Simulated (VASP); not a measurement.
# Sr (Fm-3m) in VASP: a series of runs

Sr is run at these levels: PBE, PBEsol; tasks: single point.

All numbers are computed with VASP 6.6.1; they aren't measurements. Logs are shortened: lines on timing, memory, paths and dates and some standing lists are left out, and cuts for length are marked.

**1. The cell of the first run**

Symmetry: Fm-3m, No. 225, cubic system. Conventional cell: a = 5.912 Å, b = 5.912 Å, c = 5.912 Å, α = 90.00°, β = 90.00°, γ = 90.00°. Within 5.5 Å of Sr (site symmetry m-3m) lie 12 Sr at 4.18 Å.

**2. Single point, PBE (strained)**

Contents of INCAR:

```
SYSTEM = Sr
PREC     = Accurate       ! precision mode
ENCUT    = 500            ! plane-wave cutoff, eV
EDIFF    = 1E-6           ! SCF threshold, eV
ISMEAR   = 0              ! smearing method
SIGMA    = 0.05           ! smearing width, eV
LREAL    = .False.        ! projectors in reciprocal space
LASPH    = .True.         ! aspherical terms in the spheres
NELM     = 120            ! most SCF steps
ALGO     = Normal         ! electronic algorithm
ISIF     = 2              ! what is computed and relaxed
LWAVE    = .False.        ! write WAVECAR
LCHARG   = .True.         ! write CHGCAR
GGA      = PE             ! functional
LELF     = .True.         ! ELF
LVHAR    = .True.       
NBANDS   = 11             ! bands
GGA_COMPAT= .False.
```

Contents of KPOINTS:

```
regular mesh
0
Gamma
  10 10 10
  0 0 0
```

Contents of POSCAR:

```
Sr
1.0
    0.0000000000      2.9560689540      2.9560689540
    2.9560689540      0.0000000000      2.9560689540
    2.9560689540      2.9560689540      0.0000000000
Sr
1
Direct
    0.0000000000      0.0000000000      0.0000000000
```

Potentials or basis: VASP PAW PBE potentials, release 64 (Sr_sv).

Started as:

```
cat potpaw_PBE.64/Sr_sv/POTCAR > POTCAR
mpirun -np 1 vasp_std > vasp.out
```

OUTCAR:

```text
SYSTEM = Sr
   PREC = Accurate
   ENCUT = 500
   EDIFF = 1E-6
   ISMEAR = 0
   LREAL = .False.
   LASPH = .True.
   NELM = 120
   ISIF = 2
   GGA = PE

 ion  position               nearest neighbor table
   1  0.000  0.000  0.000-

  LATTYP: Found a face centered cubic cell.
 ALAT       =     5.9121379080

  Lattice vectors:

 A1 = (   0.0000000000,   2.9560689540,   2.9560689540)
 A2 = (   2.9560689540,   0.0000000000,   2.9560689540)
 A3 = (   2.9560689540,   2.9560689540,   0.0000000000)

Analysis of symmetry for initial positions (statically):
=====================================================================
 Subroutine PRICEL returns:
 Original cell was already a primitive cell.

 Routine SETGRP: Setting up the symmetry group for a
 face centered cubic supercell.

 Subroutine GETGRP returns: Found 48 space group operations
 (whereof 48 operations were pure point group operations)
 out of a pool of 48 trial point group operations.

The static configuration has the point symmetry O_h .

Analysis of symmetry for dynamics (positions and initial velocities):
=====================================================================
 Subroutine PRICEL returns:
 Original cell was already a primitive cell.

 Routine SETGRP: Setting up the symmetry group for a
 face centered cubic supercell.

 Subroutine GETGRP returns: Found 48 space group operations
 (whereof 48 operations were pure point group operations)
 out of a pool of 48 trial point group operations.

The dynamic configuration has the point symmetry O_h .

 Subroutine INISYM returns: Found 48 space group operations
 (whereof 48 operations are pure point group operations),
 and found     1 'primitive' translations

----------------------------------------------------------------------------------------

                                     Primitive cell

  volume of cell :      51.6623

  direct lattice vectors                    reciprocal lattice vectors
     0.000000000  2.956068954  2.956068954    -0.169143551  0.169143551  0.169143551
     2.956068954  0.000000000  2.956068954     0.169143551 -0.169143551  0.169143551
     2.956068954  2.956068954  0.000000000     0.169143551  0.169143551 -0.169143551

  length of vectors
     4.180512806  4.180512806  4.180512806     0.292965224  0.292965224  0.292965224

  position of ions in fractional coordinates (direct lattice)
     0.000000000  0.000000000  0.000000000

  ion indices of the primitive-cell ions
   primitive index   ion index
                 1           1

[... 73 lines left out ...]
   EDIFFG = 0.1E-04   stopping-criterion for IOM
   NSW    =      0    number of steps for IOM
   IBRION =     -1    ionic relax: 0-MD 1-quasi-New 2-CG
   NFREE  =      0    steps in history (QN), initial steepest desc. (CG)
   ISIF   =      2    stress and relaxation
   ISYM   =      2    0-nonsym 1-usesym 2-fastsym
   POTIM  = 0.5000    time-step for ionic-motion
   TEBEG  =    0.0;   TEEND  =   0.0 temperature during run
   PSTRESS=    0.0 pullay stress
   NELECT =      10.0000    total number of electrons
   NUPDOWN=      -1.0000    fix difference up-down
   EMIN   =  10.00;   EMAX   =-10.00  energy-range for DOS
   EFERMI =   0.00;   METHOD = LEGACY
   ISMEAR =     0;   SIGMA  =   0.05  broadening in eV -4-tet -1-fermi 0-gaus
   EFERMI_NEDOS =   21; number of points for ismear=-14 and -15
   IALGO  =     38    algorithm
   IMIX   =      4    mixing-type and parameters
     AMIX     =   0.40;   BMIX     =  1.00
     AMIX_MAG =   1.60;   BMIX_MAG =  1.00
  volume/ion in A,a.u.               =      51.66       348.63
  Fermi-wavevector in a.u.,A,eV,Ry     =   0.947001  1.789572 12.201844  0.896810
  Thomas-Fermi vector in A             =   2.075052
   LORBIT       =      0    0 simple, 1 ext, 2 COOP (PROOUT), +10 PAW based schemes
   GGA     = PE    functional components
   LHFCALC =     F    Hartree Fock is set to
   AEXX    =    0.0000 exact exchange contribution
   IVDW    =     0    specifies the selected vdW correction
   LEPSILON=     F    determine dielectric tensor
   LRPA    =     F    only Hartree local field effects (RPA)
 non-spin polarized calculation
 Gauss-broadening in eV      SIGMA  =   0.05
  energy-cutoff  :      500.00
  volume of cell :       51.66
 maximum number of plane-waves:      1363
   NGX = 15   NGY = 15   NGZ = 15

 number of electron      10.0000000 magnetization

 Free energy of the ion-electron system (eV)
  ---------------------------------------------------
  ext. energy  EPLUGINS =         0.00000000
  ---------------------------------------------------
  free energy    TOTEN  =        -1.63033048 eV

  energy without entropy =       -1.62809552  energy(sigma->0) =       -1.62921300

 E-fermi :   1.8272     XC(G=0):  -7.5408

 val. band max:        1.8223998995   @ k =  -0.3000   0.4000   0.2000
 cond. band min:       1.8805240651   @ k =  -0.4000   0.2000   0.1000
 fundamental gap:      0.0581241656
 Fermi energy:         1.8272412778

 k-point     1 :       0.0000    0.0000    0.0000
  band No.  band energies     occupation
      1     -34.6932      2.00000
      2     -16.5687      2.00000
      3     -16.5687      2.00000
      4     -16.5687      2.00000
      5      -1.9359      2.00000
      6       4.2151      0.00000
      7       4.2151      0.00000
      8       4.2151      0.00000
      9       5.7829      0.00000
     10       5.7829      0.00000
     11       9.1039      0.00000
[... 309 lines left out ...]
 k-point    24 :       0.4000    0.3000    0.0000
  band No.  band energies     occupation
      1     -34.6732      2.00000
      2     -16.7550      2.00000
      3     -16.6443      2.00000
      4     -16.6367      2.00000
      5       0.4259      2.00000
      6       2.4021      0.00000
      7       3.1864      0.00000
      8       5.4398      0.00000
      9       5.8191      0.00000
     10       6.8050      0.00000
     11       8.6520      0.00000

 [... further k-points ...]
[... 5 lines left out ...]
  --------------------------------------------------------------------------------------
  -------------------------------------------------------------------------------------
  Total        0.2261433      0.2261433      0.2261433      0.0000000      0.0000000     -0.0000000
  in kB        7.0132711      7.0132711      7.0132711      0.0000000      0.0000000     -0.0000000
  external PRESSURE =       7.0132711 kB  Pullay stress =       0.0000000 kB

 VOLUME and BASIS-vectors are now :
 -----------------------------------------------------------------------------
  energy-cutoff  :      500.00
  volume of cell :       51.66
      direct lattice vectors                 reciprocal lattice vectors
     0.000000000  2.956068954  2.956068954    -0.169143551  0.169143551  0.169143551
     2.956068954  0.000000000  2.956068954     0.169143551 -0.169143551  0.169143551
     2.956068954  2.956068954  0.000000000     0.169143551  0.169143551 -0.169143551

 POSITION                                       TOTAL-FORCE (eV/Angst)
 -----------------------------------------------------------------------------------
      0.00000      0.00000      0.00000         0.000000      0.000000      0.000000
 -----------------------------------------------------------------------------------
    total drift:                               -0.000000     -0.000000      0.000000

  FREE ENERGIE OF THE ION-ELECTRON SYSTEM (eV)
  ---------------------------------------------------
  free  energy   TOTEN  =        -1.6303304813 eV

  energy  without entropy=       -1.6280955158  energy(sigma->0) =       -1.62921300
```

OSZICAR:

```text
N       E                     dE             d eps       ncg     rms          rms(c)
DAV:   1     0.330869728322E+02    0.33087E+02   -0.46511E+03  1034   0.760E+02
DAV:   2    -0.105709420017E+00   -0.33193E+02   -0.32734E+02  1181   0.148E+02
DAV:   3    -0.156612566189E+01   -0.14604E+01   -0.14491E+01  1485   0.223E+01
DAV:   4    -0.162893659868E+01   -0.62811E-01   -0.62623E-01  1326   0.475E+00
DAV:   5    -0.163142819840E+01   -0.24916E-02   -0.24915E-02  1531   0.660E-01    0.115E+01
DAV:   6    -0.163075691245E+01    0.67129E-03   -0.60213E-03  1214   0.885E-01    0.652E+00
DAV:   7    -0.163032231234E+01    0.43460E-03   -0.10855E-02  1136   0.116E+00    0.267E-01
DAV:   8    -0.163030488397E+01    0.17428E-04   -0.11825E-03  1635   0.200E-01    0.599E-02
DAV:   9    -0.163032175457E+01   -0.16871E-04   -0.11084E-05  1239   0.279E-02    0.274E-02
DAV:  10    -0.163033097138E+01   -0.92168E-05   -0.39814E-06  1231   0.185E-02    0.454E-03
DAV:  11    -0.163033048130E+01    0.49008E-06   -0.19951E-07   678   0.415E-03
   1 F= -.16303305E+01 E0= -.16292130E+01  d E =-.223497E-02
```

Run time: 29 s. Hardware: 1 thread of Intel Xeon Platinum 8259CL at 2.50GHz (Skylake/Cascade Lake), shared host; peak memory 0.18 GiB.

Results:

| Property | Result |
| --- | --- |
| Free energy | -1.6303 eV |
| Pressure | 0.7 GPa |
| Band gap on the k mesh | zero (bands 5 and 6 overlap by 0.01 eV) |

Levels at points of the mesh, in eV from the Fermi level:
```tsv
k point	band 1	band 2	band 3	band 4	band 5	band 6	band 7	band 8	band 9	band 10
(0.00, 0.00, 0.00)	-36.52	-18.40	-18.40	-18.40	-3.76	2.39	2.39	2.39	3.96	3.96
(0.50, 0.00, 0.00)	-36.50	-18.64	-18.43	-18.43	-1.17	0.13	2.22	2.22	5.07	5.07
(0.50, 0.50, 0.00)	-36.50	-18.63	-18.48	-18.48	-0.74	0.27	1.18	5.08	5.40	5.40
```

Caveat: the cell differs from its parent crystal (strained).

**3. Single point, PBEsol (strained)**

Contents of INCAR:

```
SYSTEM = Sr
  PREC = Accurate
  ENCUT = 500
  EDIFF = 1E-6
  ISMEAR = 0
  SIGMA = 0.05
  LREAL = .FALSE.
  LASPH = .TRUE.
  NELM = 120
  ALGO = Normal
  ISIF = 2
  LWAVE = .FALSE.
  LCHARG = .TRUE.
  GGA = PS
  LELF = .TRUE.
  LVHAR = .TRUE.
  NBANDS = 11
  GGA_COMPAT = .FALSE.
```

Contents of KPOINTS:

```
Automatic mesh
0
G
  10 10 10
  0 0 0
```

Contents of POSCAR:

```
Sr
1.0
    0.0000000000      2.9615756075      2.9615756075
    2.9615756075      0.0000000000      2.9615756075
    2.9615756075      2.9615756075      0.0000000000
Sr
1
Direct
    0.0000000000      0.0000000000      0.0000000000
```

Potentials or basis: VASP PAW PBE potentials, release 64 (Sr_sv).

Started as:

```
cat potpaw_PBE.64/Sr_sv/POTCAR > POTCAR
mpirun -np 1 vasp_std > vasp.out
```

It took 14 s on 1 thread of Intel Xeon Platinum 8259CL at 2.50GHz (Skylake/Cascade Lake), shared host; peak memory 0.18 GiB.

It converged, with:

```
Free energy            : -1.8398 eV
Pressure               : -0.1 GPa
Band gap on the k mesh : zero (bands 5 and 6 overlap by 0.02 eV)
```

Levels at points of the mesh, in eV from the Fermi level:
| k point | band 2 | band 3 | band 4 | band 5 | band 6 | band 7 | band 8 | band 9 |
| --- | --- | --- | --- | --- | --- | --- | --- | --- |
| (0.00, 0.00, 0.00) | -18.34 | -18.34 | -18.34 | -3.77 | 2.37 | 2.37 | 2.37 | 3.94 |
| (0.50, 0.00, 0.00) | -18.58 | -18.37 | -18.37 | -1.20 | 0.12 | 2.20 | 2.20 | 5.06 |
| (0.50, 0.50, 0.00) | -18.57 | -18.43 | -18.43 | -0.74 | 0.26 | 1.16 | 5.07 | 5.38 |

Caveat: the cell differs from its parent crystal (strained); the PAW data sets were made with another functional, which shifts forces and pressure a little.

The gap in the log of VASP goes by the Fermi energy; the results here count the filled bands.